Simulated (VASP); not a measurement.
# Se (P3_121) in VASP: a series of runs, part 2 of 2

VASP 6.6.1.

### 3 Single point, PBEsol+D3(BJ)

Contents of INCAR:

```
ALGO     = Normal         # electronic algorithm
EDIFF    = 1E-6           # SCF threshold, eV
ENCUT    = 520            # plane-wave cutoff, eV
GGA      = PS             # functional
ISIF     = 2              # what is computed and relaxed
ISMEAR   = 0              # smearing method
IVDW     = 12             # dispersion correction
LASPH    = True           # aspherical terms in the spheres
LCHARG   = False          # write CHGCAR
LREAL    = False          # projectors in reciprocal space
LWAVE    = False          # write WAVECAR
NBANDS   = 16             # bands
NELM     = 60             # most SCF steps
PREC     = Accurate       # precision mode
SIGMA    = 0.03           # smearing width, eV
```

Contents of KPOINTS:

```
k-points
0
Gamma
  12 12 8
```

Contents of POSCAR:

```
Se
1.0
    3.8027789001      0.0000000000      0.0000000000
   -1.9013894501      3.2933031325      0.0000000000
    0.0000000000      0.0000000000      5.3657210281
Se
3
Direct
    0.1967354469      0.0000000000      0.3333333333
    0.0000000000      0.1967354469      0.6666666667
    0.8032645531      0.8032645531      0.0000000000
```

Potentials or basis: VASP PAW PBE potentials, release 64 (Se).

Launch:

```
cat potpaw_PBE.64/Se/POTCAR > POTCAR
mpirun -np 1 vasp_std > vasp.out
```

Run time: 38 s. Hardware: 1 thread of Intel Xeon 6975P-C (Granite Rapids), shared host; peak memory 0.26 GiB.

Results (log left out):

```
Free energy                : -11.3653 eV
Pressure                   : 14.8 GPa
Largest force              : 3.701 eV/Å
Band gap on the k mesh     : zero (bands 9 and 10 overlap by 0.15 eV)
Dispersion energy per atom : -0.337 eV
```

Forces in eV/Å, atoms in the order of the input:
```
Se   3.701  0.000  0.000
Se  -1.851  3.206  0.000
Se  -1.851 -3.206  0.000
```

Stress tensor (GPa, compression positive):
```
 9.96  0.00  0.00
 0.00  9.96  0.00
 0.00  0.00 24.60
```

Levels at points of the mesh, in eV from the Fermi level:
| k point | band 5 | band 6 | band 7 | band 8 | band 9 | band 10 | band 11 | band 12 | band 13 | band 14 |
| --- | --- | --- | --- | --- | --- | --- | --- | --- | --- | --- |
| (0.00, 0.00, 0.00) | -3.75 | -3.32 | -2.13 | -2.13 | -0.05 | 2.03 | 2.03 | 4.04 | 5.62 | 5.62 |
| (0.50, 0.00, 0.00) | -5.47 | -4.12 | -3.50 | -2.49 | -1.32 | 1.79 | 3.15 | 4.74 | 4.94 | 7.93 |
| (0.00, 0.00, 0.50) | -3.03 | -3.03 | -1.89 | -1.12 | -1.12 | 0.20 | 2.64 | 2.64 | 5.71 | 7.79 |
| (0.50, 0.00, 0.50) | -5.34 | -4.72 | -2.60 | -2.03 | -0.26 | -0.09 | 2.78 | 3.41 | 5.77 | 7.46 |

Caveat: the stress differs along the axes, from 10 to 25 GPa; the PAW data sets were made with another functional, which shifts forces and pressure a little.

### 4 Single point, PBEsol+D3(BJ)

Edit INCAR of step 3 so:

```diff
@@ -7,6 +7,6 @@
 IVDW     = 12             # dispersion correction
-LASPH    = True           # aspherical terms in the spheres
-LCHARG   = False          # write CHGCAR
-LREAL    = False          # projectors in reciprocal space
-LWAVE    = False          # write WAVECAR
+LASPH    = T              # aspherical terms in the spheres
+LCHARG   = F              # write CHGCAR
+LREAL    = F              # projectors in reciprocal space
+LWAVE    = F              # write WAVECAR
 NBANDS   = 16             # bands
```

KPOINTS is that of step 3.

Contents of POSCAR:

```
Se
1.0
    3.7266924679      0.0000000000      0.0000000000
   -1.8633462339      3.2274103493      0.0000000000
    0.0000000000      0.0000000000      5.5870573478
Se
3
Direct
    0.1967354469      0.0000000000      0.3333333333
    0.0000000000      0.1967354469      0.6666666667
    0.8032645531      0.8032645531      0.0000000000
```

Launch:

```
cat potpaw_PBE.64/Se/POTCAR > POTCAR
mpirun -np 1 vasp_std > vasp.out
```

It took 39 s on 1 thread of Intel Xeon 6975P-C (Granite Rapids), shared host; peak memory 0.26 GiB.

Results (log left out):

```
Free energy                : -11.5594 eV
Pressure                   : 10.5 GPa
Largest force              : 2.846 eV/Å
Band gap on the k mesh     : zero (bands 9 and 10 overlap by 0.36 eV)
Dispersion energy per atom : -0.337 eV
```

Forces on the atoms (eV/Å):
```
Se   2.846  0.000  0.000
Se  -1.423  2.465  0.000
Se  -1.423 -2.465  0.000
```

Stress tensor (GPa, compression positive):
```
 7.76  0.00  0.00
 0.00  7.76  0.00
 0.00  0.00 16.05
```

Levels at points of the mesh, in eV from the Fermi level:
| k point | band 6 | band 7 | band 8 | band 9 | band 10 | band 11 | band 12 | band 13 |
| --- | --- | --- | --- | --- | --- | --- | --- | --- |
| (0.00, 0.00, 0.00) | -2.80 | -1.69 | -1.69 | 0.21 | 1.75 | 1.75 | 4.35 | 5.76 |
| (0.50, 0.00, 0.00) | -4.17 | -3.14 | -2.30 | -1.17 | 1.57 | 2.91 | 4.33 | 5.03 |
| (0.00, 0.00, 0.50) | -2.53 | -1.61 | -0.73 | -0.73 | 0.27 | 2.91 | 2.91 | 6.01 |
| (0.50, 0.00, 0.50) | -4.54 | -2.46 | -1.93 | -0.49 | -0.15 | 2.42 | 3.57 | 5.60 |

Caveat: the stress differs along the axes, from 8 to 16 GPa; the PAW data sets were made with another functional, which shifts forces and pressure a little.

### 5 Single point, PBEsol+D3(BJ)

Contents of INCAR:

```
PREC = Accurate
ENCUT = 520
EDIFF = 1E-6
ISMEAR = 0
SIGMA = 0.03
LREAL = F
LASPH = T
NELM = 100
ALGO = Normal
ISIF = 2
LWAVE = F
LCHARG = F
GGA = PS
IVDW = 12
NBANDS = 16
```

Contents of KPOINTS:

```
Automatic mesh
0
Gamma
  12 12 8
```

Contents of POSCAR:

```
Se
1.0
    3.8027789001      0.0000000000      0.0000000000
   -1.9013894501      3.2933031325      0.0000000000
    0.0000000000      0.0000000000      5.3657210281
Se
3
Direct
    0.2181741568      0.0000000000      0.3333333333
    0.0000000000      0.2181741568      0.6666666667
    0.7818258432      0.7818258432      0.0000000000
```

Launch:

```
cat potpaw_PBE.64/Se/POTCAR > POTCAR
mpirun -np 1 vasp_std > vasp.out
```

Wall time 36 s (1 thread of Intel Xeon 6975P-C (Granite Rapids), shared host); peak memory 0.26 GiB.

Results (log left out):

| Quantity | Value |
| --- | --- |
| Free energy | -12.0694 eV |
| Pressure | 7.8 GPa |
| Largest force | 2.093 eV/Å |
| Band gap on the k mesh | zero (filled and empty bands touch) |
| Dispersion energy per atom | -0.336 eV |

Forces in eV/Å, atoms in the order of the input:
```
Se   2.093  0.000  0.000
Se  -1.046  1.813  0.000
Se  -1.046 -1.813  0.000
```

Stress tensor (GPa, compression positive):
```
6.69 0.00 0.00
0.00 6.69 0.00
0.00 0.00 9.97
```

Levels at points of the mesh, in eV from the Fermi level:
```tsv
k point	band 7	band 8	band 9	band 10	band 11	band 12
(0.00, 0.00, 0.00)	-1.87	-1.87	-0.08	1.67	1.67	3.35
(0.50, 0.00, 0.00)	-3.60	-2.14	-1.19	1.61	2.53	4.56
(0.00, 0.00, 0.50)	-1.65	-1.12	-1.12	0.61	2.10	2.10
(0.50, 0.00, 0.50)	-2.34	-2.27	-0.45	0.33	2.41	3.33
```

Caveat: the cell stands under pressure; the PAW data sets were made with another functional, which shifts forces and pressure a little.

### 6 Single point, PBEsol+D3(BJ)

Contents of INCAR:

```
PREC = Accurate
ENCUT = 520
EDIFF = 1E-6
ISMEAR = 0
SIGMA = 0.03
LREAL = False
LASPH = True
NELM = 60
ALGO = Normal
ISIF = 2
LWAVE = False
LCHARG = False
GGA = PS
IVDW = 12
NBANDS = 16
```

KPOINTS is that of step 5.

Contents of POSCAR:

```
Se
1.0
    4.0753478870      0.0000000000      0.0000000000
   -2.0376739435      3.5293547994      0.0000000000
    0.0000000000      0.0000000000      4.6719788176
Se
3
Direct
    0.2825160233      0.0000000000      0.3333333333
    0.0000000000      0.2825160233      0.6666666667
    0.7174839767      0.7174839767      0.0000000000
```

Potentials or basis: VASP PAW PBE potentials, release 64 (Se).

Launch:

```
cat potpaw_PBE.64/Se/POTCAR > POTCAR
mpirun -np 1 vasp_std > vasp.out
```

It took 42 s on 1 thread of Intel Xeon 6975P-C (Granite Rapids), shared host; peak memory 0.26 GiB.

The run converged. Its results:

- Free energy: -12.3748 eV
- Pressure: -1.3 GPa
- Largest force: 0.299 eV/Å
- Band gap on the k mesh: zero (bands 9 and 10 overlap by 0.90 eV)
- Dispersion energy per atom: -0.336 eV

Forces in eV/Å, atoms in the order of the input:
```
Se  -0.299  0.000  0.000
Se   0.149 -0.259  0.000
Se   0.149  0.259  0.000
```

Stress tensor (GPa, compression positive):
```
-2.44  0.00  0.00
 0.00 -2.44  0.00
 0.00  0.00  1.09
```

Levels at points of the mesh, in eV from the Fermi level:
```csv
k point,band 6,band 7,band 8,band 9,band 10,band 11,band 12,band 13
"(0.00, 0.00, 0.00)",-3.72,-2.66,-2.66,-1.86,1.13,1.35,1.35,6.33
"(0.50, 0.00, 0.00)",-4.77,-4.11,-1.14,-0.99,0.63,0.77,3.17,4.15
"(0.00, 0.00, 0.50)",-3.87,-1.89,-1.89,-1.74,-0.50,-0.50,0.00,5.57
"(0.50, 0.00, 0.50)",-4.59,-3.49,-2.93,0.40,1.56,2.66,2.73,6.23
```

Caveat: the PAW data sets were made with another functional, which shifts forces and pressure a little.

### 7 Summary

```tsv
cell	gap on the mesh (eV)	pressure (GPa)	largest force (eV/Å)
a = 3.885, b = 3.885, c = 5.140 Å, angles 90.0, 90.0, 120.0°, 3 atoms, atomic positions A	none	11.2	2.64
a = 3.803, b = 3.803, c = 5.366 Å, angles 90.0, 90.0, 120.0°, 3 atoms, atomic positions B	none	14.8	3.70
a = 3.727, b = 3.727, c = 5.587 Å, angles 90.0, 90.0, 120.0°, 3 atoms, atomic positions B	none	10.5	2.85
a = 3.803, b = 3.803, c = 5.366 Å, angles 90.0, 90.0, 120.0°, 3 atoms, atomic positions A	none	7.8	2.09
a = 4.075, b = 4.075, c = 4.672 Å, angles 90.0, 90.0, 120.0°, 3 atoms, atomic positions C	none	-1.3	0.30
```

Alike in all rows: task single point; level PBEsol+D3(BJ); potentials or basis VASP PAW PBE potentials, release 64 (Se); no spin polarisation; k mesh 12 × 12 × 8; cutoff (eV) 520; smearing gaussian 0.03 eV.

Caveats: the PAW data sets were made with another functional, which shifts forces and pressure a little; the stress differs along the axes, from 9 to 16 GPa (at least some runs); the stress differs along the axes, from 10 to 25 GPa (at least some runs); the stress differs along the axes, from 8 to 16 GPa (at least some runs); the cell stands under pressure (at least some runs).

Total energies depend on the potentials used, so only differences within one code and one set of settings carry meaning.
